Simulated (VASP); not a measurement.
# WSe2 (P6_3/mmc) in VASP: single point with PBE+D3(BJ)

Aim: the single point of WSe2 with PBE+D3(BJ).

Everything below comes from runs of VASP 6.6.1. Logs are shortened: lines on timing, memory, paths and dates and some standing lists are left out, and cuts for length are marked.

## Step 1: The cell of the first run

The structure is hexagonal, space group P6_3/mmc (No. 194). Conventional cell: a = 3.279 Å, b = 3.279 Å, c = 12.788 Å, α = 90.00°, β = 90.00°, γ = 120.00°. W (site symmetry -6m2) has 6 Se at 2.53 Å and 6 W at 3.28 Å within 3.3 Å. Within 3.4 Å of Se (site symmetry 3m) lie 3 W at 2.53 Å and 7 Se at 3.28 to 3.37 Å.

## Step 2: Single point, PBE+D3(BJ), non-collinear spin, zero start, spin-orbit coupling

INCAR

```
  PREC = Accurate
  ENCUT = 500
  EDIFF = 1E-6
  ISMEAR = 0
  SIGMA = 0.02
  LREAL = False
  LASPH = True
  NELM = 200
  ALGO = Normal
  ISIF = 2
  LWAVE = False
  LCHARG = False
  LNONCOLLINEAR = True
  MAGMOM = 0 0 0 0 0 0 0 0 0 0 0 0 0 0 0 0 0 0
  LORBIT = 11
  LSORBIT = True
  GGA_COMPAT = False
  LORBMOM = True
  LMAXMIX = 4
  GGA = PE
  IVDW = 12
  NBANDS = 68
```

KPOINTS

```
regular mesh
0
Gamma
  9 9 2
```

POSCAR

```
WSe2
1.0
    3.2790246774     -0.0000000029      0.0000000000
   -1.6395123362      2.8397186717      0.0000000000
    0.0000000000      0.0000000000     12.7876403148
W Se
2 4
Direct
    0.3333333333      0.6666666667      0.2500000000
    0.6666666667      0.3333333333      0.7500000000
    0.3333333333      0.6666666667      0.6182850474
    0.6666666667      0.3333333333      0.1182850474
    0.3333333333      0.6666666667      0.8817149526
    0.6666666667      0.3333333333      0.3817149526
```

Potentials or basis: VASP PAW PBE potentials, release 64 (W_sv, Se).

Run with:

```console
> cat potpaw_PBE.64/W_sv/POTCAR potpaw_PBE.64/Se/POTCAR > POTCAR
> mpirun -np 1 vasp_ncl > vasp.out
```

OUTCAR:

```text
PREC = Accurate
   ENCUT = 500
   EDIFF = 1E-6
   ISMEAR = 0
   LREAL = False
   LASPH = True
   NELM = 200
   ISIF = 2
   LNONCOLLINEAR = True
   LORBIT = 11
   LSORBIT = True
   GGA = PE
   IVDW = 12
 IVDW          = 12

 ion  position               nearest neighbor table
   1  0.333  0.667  0.250-   4 2.53   6 2.53   4 2.53   6 2.53   4 2.53   6 2.53
   2  0.667  0.333  0.750-   3 2.53   5 2.53   3 2.53   5 2.53   3 2.53   5 2.53
   3  0.333  0.667  0.618-   2 2.53   2 2.53   2 2.53
   4  0.667  0.333  0.118-   1 2.53   1 2.53   1 2.53
   5  0.333  0.667  0.882-   2 2.53   2 2.53   2 2.53
   6  0.667  0.333  0.382-   1 2.53   1 2.53   1 2.53

  LATTYP: Found a hexagonal cell.
 ALAT       =     3.2790246774
 C/A-ratio  =     3.8998304596

  Lattice vectors:

 A1 = (   3.2790246774,  -0.0000000029,   0.0000000000)
 A2 = (  -1.6395123362,   2.8397186717,   0.0000000000)
 A3 = (   0.0000000000,   0.0000000000,  12.7876403148)

Analysis of symmetry for initial positions (statically):
=====================================================================
 Subroutine PRICEL returns:
 Original cell was already a primitive cell.

 Routine SETGRP: Setting up the symmetry group for a
 hexagonal supercell.

 Subroutine GETGRP returns: Found 24 space group operations
 (whereof 12 operations were pure point group operations)
 out of a pool of 24 trial point group operations.

The static configuration has the point symmetry D_3d.
 The point group associated with its full space group is D_6h.

Analysis of symmetry for dynamics (positions and initial velocities):
=====================================================================
 Subroutine PRICEL returns:
 Original cell was already a primitive cell.

 Routine SETGRP: Setting up the symmetry group for a
 hexagonal supercell.

 Subroutine GETGRP returns: Found 24 space group operations
 (whereof 12 operations were pure point group operations)
 out of a pool of 24 trial point group operations.

The dynamic configuration has the point symmetry D_3d.
 The point group associated with its full space group is D_6h.

Analysis of structural, dynamic, and magnetic symmetry:
=====================================================================
 Subroutine PRICEL returns:
 Original cell was already a primitive cell.

 Routine SETGRP: Setting up the symmetry group for a
 hexagonal supercell.

 Subroutine GETGRP returns: Found 24 space group operations
 (whereof 12 operations were pure point group operations)
 out of a pool of 24 trial point group operations.

The overall configuration has the point symmetry D_3d.
 The point group associated with its full space group is D_6h.

 Subroutine INISYM returns: Found 24 space group operations
 (whereof 12 operations are pure point group operations),
 and found     1 'primitive' translations

----------------------------------------------------------------------------------------

                                     Primitive cell

  volume of cell :     119.0722

  direct lattice vectors                    reciprocal lattice vectors
     3.279024677 -0.000000003  0.000000000     0.304968733  0.176073780  0.000000000
    -1.639512336  2.839718672  0.000000000     0.000000000  0.352147560  0.000000000
     0.000000000  0.000000000 12.787640315     0.000000000  0.000000000  0.078200510

  length of vectors
     3.279024677  3.279024677 12.787640315     0.352147560  0.352147560  0.078200510

  position of ions in fractional coordinates (direct lattice)
     0.333333333  0.666666667  0.250000000
     0.666666667  0.333333333  0.750000000
     0.333333333  0.666666667  0.618285047
     0.666666667  0.333333333  0.118285047
     0.333333333  0.666666667  0.881714953
     0.666666667  0.333333333  0.381714953

  ion indices of the primitive-cell ions
   primitive index   ion index
                 1           1
                 2           2
                 3           3
                 4           4
                 5           5
                 6           6

----------------------------------------------------------------------------------------

 KPOINTS: regular mesh

[... 1735 lines left out ...]

------------------------ aborting loop because EDIFF is reached ----------------------------------------

 Edisp (eV)   -2.85307

 E8    (eV) :    -1.2726

  FORCE on cell =-STRESS in cart. coord.  units (eV):
  Direction    XX          YY          ZZ          XY          YZ          ZX
  --------------------------------------------------------------------------------------
  -------------------------------------------------------------------------------------
  Total       0.39815     0.39815     0.50227    -0.00000     0.00000     0.00000
  in kB       5.35734     5.35734     6.75825    -0.00000     0.00000     0.00000
  external pressure =        5.82 kB  Pullay stress =        0.00 kB

 VOLUME and BASIS-vectors are now :
 -----------------------------------------------------------------------------
  energy-cutoff  :      500.00
  volume of cell :      119.07
      direct lattice vectors                 reciprocal lattice vectors
     3.279024677 -0.000000003  0.000000000     0.304968733  0.176073780  0.000000000
    -1.639512336  2.839718672  0.000000000     0.000000000  0.352147560  0.000000000
     0.000000000  0.000000000 12.787640315     0.000000000  0.000000000  0.078200510

 POSITION                                       TOTAL-FORCE (eV/Angst)
 -----------------------------------------------------------------------------------
      0.00000      1.89315      3.19691         0.000000     -0.000000     -0.000000
      1.63951      0.94657      9.59073        -0.000000      0.000000     -0.000000
      0.00000      1.89315      7.90641         0.000000     -0.000000     -0.081746
      1.63951      0.94657      1.51259         0.000000     -0.000000     -0.081746
      0.00000      1.89315     11.27505         0.000000      0.000000      0.081746
      1.63951      0.94657      4.88123        -0.000000     -0.000000      0.081746
 -----------------------------------------------------------------------------------
    total drift:                                0.000000     -0.000000      0.000000

  FREE ENERGIE OF THE ION-ELECTRON SYSTEM (eV)
  ---------------------------------------------------
  free  energy   TOTEN  =       -47.5650985767 eV

  energy  without entropy=      -47.5650985767  energy(sigma->0) =      -47.56509858

 orbital moment (x)

 # of ion     p       d       tot
 ----------------------------------------
  1        -0.000  -0.000  -0.000
  2        -0.000   0.000  -0.000
  3         0.000   0.000   0.000
  4        -0.000  -0.000  -0.000
  5         0.000  -0.000   0.000
  6         0.000   0.000   0.000
 ----------------------------------------
            0.000   0.000   0.000

 orbital moment (y)

 # of ion     p       d       tot
 ----------------------------------------
  1         0.000   0.000   0.000
  2         0.000   0.000   0.000
  3        -0.000  -0.000  -0.000
  4        -0.000   0.000   0.000
  5         0.000   0.000   0.000
  6         0.000  -0.000   0.000
 ----------------------------------------
            0.000   0.000   0.000

 orbital moment (z)

 # of ion     p       d       tot
 ----------------------------------------
  1         0.000   0.000   0.000
  2         0.000   0.000   0.000
  3         0.000   0.000   0.000
  4         0.000   0.000   0.000
  5         0.000   0.000   0.000
  6         0.000   0.000   0.000
 ----------------------------------------
            0.000   0.000   0.000

 Spin-Orbit-Coupling matrix elements

 Ion:    1  E_soc:     -1.5311989
 l=   1
     0.0000000    -0.2248774    -0.2254879
    -0.2248774     0.0000000    -0.2248774
    -0.2254879    -0.2248774     0.0000000
 l=   2
     0.0000000    -0.0057439     0.0000000    -0.0057439    -0.0261132
    -0.0057439     0.0000000    -0.0181197    -0.0050284    -0.0057439
     0.0000000    -0.0181197     0.0000000    -0.0181197     0.0000000
    -0.0057439    -0.0050284    -0.0181197     0.0000000    -0.0057439
    -0.0261132    -0.0057439     0.0000000    -0.0057439     0.0000000
 l=   3
     0.0000000     0.0000000     0.0000000     0.0000000     0.0000000     0.0000000     0.0000000
     0.0000000     0.0000000     0.0000000     0.0000000     0.0000000     0.0000000     0.0000000
     0.0000000     0.0000000     0.0000000     0.0000000     0.0000000     0.0000000     0.0000000
     0.0000000     0.0000000     0.0000000     0.0000000     0.0000000     0.0000000     0.0000000
[... 89 lines left out ...]
 l=   2
     0.0000000     0.0000062     0.0000000     0.0000062     0.0000031
     0.0000062     0.0000000     0.0000056     0.0000127     0.0000062
     0.0000000     0.0000056     0.0000000     0.0000056     0.0000000
     0.0000062     0.0000127     0.0000056     0.0000000     0.0000062
     0.0000031     0.0000062     0.0000000     0.0000062     0.0000000
 l=   3
     0.0000000     0.0000000     0.0000000     0.0000000     0.0000000     0.0000000     0.0000000
     0.0000000     0.0000000     0.0000000     0.0000000     0.0000000     0.0000000     0.0000000
     0.0000000     0.0000000     0.0000000     0.0000000     0.0000000     0.0000000     0.0000000
     0.0000000     0.0000000     0.0000000     0.0000000     0.0000000     0.0000000     0.0000000
     0.0000000     0.0000000     0.0000000     0.0000000     0.0000000     0.0000000     0.0000000
     0.0000000     0.0000000     0.0000000     0.0000000     0.0000000     0.0000000     0.0000000
     0.0000000     0.0000000     0.0000000     0.0000000     0.0000000     0.0000000     0.0000000

 total charge

# of ion       s       p       d       tot
------------------------------------------
    1        2.310   6.284   3.391  11.985
    2        2.310   6.284   3.391  11.985
    3        1.477   2.352   0.072   3.901
    4        1.477   2.352   0.072   3.901
    5        1.477   2.352   0.072   3.901
    6        1.477   2.352   0.072   3.901
--------------------------------------------------
tot         10.530  21.977   7.069  39.575

 magnetization (x)

# of ion       s       p       d       tot
------------------------------------------
    1        0.000   0.000   0.000   0.000
    2        0.000   0.000  -0.000  -0.000
    3        0.000   0.000  -0.000   0.000
    4        0.000  -0.000   0.000  -0.000
    5        0.000  -0.000   0.000  -0.000
    6       -0.000   0.000  -0.000   0.000
--------------------------------------------------
tot          0.000   0.000  -0.000   0.000

 magnetization (y)

# of ion       s       p       d       tot
------------------------------------------
    1        0.000   0.000  -0.000  -0.000
    2        0.000  -0.000  -0.000  -0.000
    3        0.000   0.000   0.000   0.000
    4        0.000   0.000   0.000   0.000
    5        0.000   0.000   0.000   0.000
    6        0.000  -0.000   0.000  -0.000
--------------------------------------------------
tot          0.000  -0.000  -0.000  -0.000

 magnetization (z)

# of ion       s       p       d       tot
------------------------------------------
    1        0.000   0.000   0.000   0.000
    2        0.000   0.000   0.000   0.000
    3        0.000   0.000   0.000   0.000
    4        0.000   0.000   0.000   0.000
    5        0.000   0.000   0.000   0.000
    6        0.000   0.000   0.000   0.000
--------------------------------------------------
tot          0.000   0.000   0.000   0.000
```

Run time: 6.6 min. Hardware: 1 thread of Intel Xeon 8259CL, shared host; peak memory 0.59 GiB.

Results:

* Free energy: -47.5651 eV
* Pressure: 0.6 GPa
* Largest force: 0.082 eV/Å
* Net moment: 0.00 μB per cell
* Valence electrons inside the program's atomic spheres: W 11.98; Se 3.90
* Dispersion energy per atom: -0.476 eV

Forces on the atoms (eV/Å):
```
W    0.000  0.000  0.000
W    0.000  0.000  0.000
Se   0.000  0.000 -0.082
Se   0.000  0.000 -0.082
Se   0.000  0.000  0.082
Se   0.000  0.000  0.082
```

Stress tensor (GPa, compression positive):
```
0.54 0.00 0.00
0.00 0.54 0.00
0.00 0.00 0.68
```

Moments on the atoms (μB; x, y, z):
```
W   0.00 0.00 0.00
W   0.00 0.00 0.00
Se  0.00 0.00 0.00
Se  0.00 0.00 0.00
Se  0.00 0.00 0.00
Se  0.00 0.00 0.00
```
